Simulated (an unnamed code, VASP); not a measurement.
Ag2O in VASP and in the unnamed code

POSCAR

```
Ag2O
1.0
    4.8032086422      0.0000000000      0.0000000000
    0.0000000000      4.8032086422      0.0000000000
    0.0000000000      0.0000000000      4.8032086422
Ag O
4 2
Direct
    0.2500000000      0.2500000000      0.2500000000
    0.2500000000      0.7500000000      0.7500000000
    0.7500000000      0.7500000000      0.2500000000
    0.7500000000      0.2500000000      0.7500000000
    0.0000000000      0.0000000000      0.0000000000
    0.5000000000      0.5000000000      0.5000000000
```

INCAR.step1

```
PREC     = Accurate       # precision mode
ENCUT    = 660            # plane-wave cutoff, eV
ISMEAR   = -1             # smearing method
SIGMA    = 0.02           # smearing width, eV
LREAL    = False          # projectors in reciprocal space
LASPH    = True           # aspherical terms in the spheres
NELM     = 120            # most SCF steps
NBANDS   = 37             # bands
GGA      = PE             # functional
ALGO     = Normal         # electronic algorithm
EDIFF    = 1E-5           # SCF threshold, eV
LWAVE    = True           # write WAVECAR
LCHARG   = False          # write CHGCAR
GGA_COMPAT= False
```

INCAR.step2

```
PREC     = Accurate       # precision mode
ENCUT    = 660            # plane-wave cutoff, eV
EDIFF    = 1E-6           # SCF threshold, eV
ISMEAR   = -1             # smearing method
SIGMA    = 0.02           # smearing width, eV
LREAL    = False          # projectors in reciprocal space
LASPH    = True           # aspherical terms in the spheres
NELM     = 120            # most SCF steps
ALGO     = Normal         # electronic algorithm
ISIF     = 2              # what is computed and relaxed
LWAVE    = False          # write WAVECAR
LCHARG   = True           # write CHGCAR
METAGGA  = R2SCAN         # meta-GGA
LMIXTAU  = True         
LELF     = True           # ELF
LVHAR    = True         
NBANDS   = 37             # bands
ISTART   = 1            
GGA_COMPAT= False
```

Contents of KPOINTS:

```
regular mesh
0
Gamma
  4 4 4
```

Input for the unnamed code:

```yaml
crystal:
  lattice:
    - [4.8032086422, 0.0, 0.0]
    - [0.0, 4.8032086422, 0.0]
    - [0.0, 0.0, 4.8032086422]
  atoms:
    - { symbol: Ag, position: [0.25, 0.25, 0.25] }
    - { symbol: Ag, position: [0.25, 0.75, 0.75] }
    - { symbol: Ag, position: [0.75, 0.75, 0.25] }
    - { symbol: Ag, position: [0.75, 0.25, 0.75] }
    - { symbol: O, position: [0.0, 0.0, 0.0] }
    - { symbol: O, position: [0.5, 0.5, 0.5] }
kpoints:
  mp_grid: { grid: [4, 4, 4] }
hamiltonian:
  xc: r2scan
scf:
  occupations: { method: fermi_dirac, width: 0.02 }
  n_extra_bands: 5
output:
  forces: true
  stress: true
  eigenvalues: true
```

Alike in both runs: task single point; functional r2SCAN; k mesh 4 × 4 × 4; occupations fermi-dirac, width 0.02 eV; no spin polarisation.

|  | VASP | unnamed code |
| --- | --- | --- |
| version | VASP 6.6.1 | unnamed code |
| potentials or method | VASP PAW PBE potentials, release 64 (Ag, O) | plane waves, PAW |
| plane-wave cutoff (eV) | 660 | 500 |
| valence electrons in the cell | 56 | 88 |

The unnamed code gave:

- pressure (GPa): -2.2

**Question.** What did VASP give for the same quantities?

**Answer.** Pressure (GPa): -2.4.

VASP's potentials were made for PBE, not for r2SCAN. With one functional, cell and mesh, what is left measures potentials, basis and numerics. VASP's potentials hold 56 valence electrons a cell and the unnamed code's 88, so a difference there can come from the potentials and not from the codes.

Cost of the runs:

- unnamed code: 3.7 s of wall time on 2 threads of an Arm Neoverse V2, started by `dft run input.yaml --threads 2 --pin off --max-ram 3686MiB --backend cpu --events-out ev --progress --plain --runs-dir out`.

Each run was timed once on a shared host, so it is rough. A run may also have computed things that aren't shown. The unnamed code was a development build. These times show the scale of the cost.
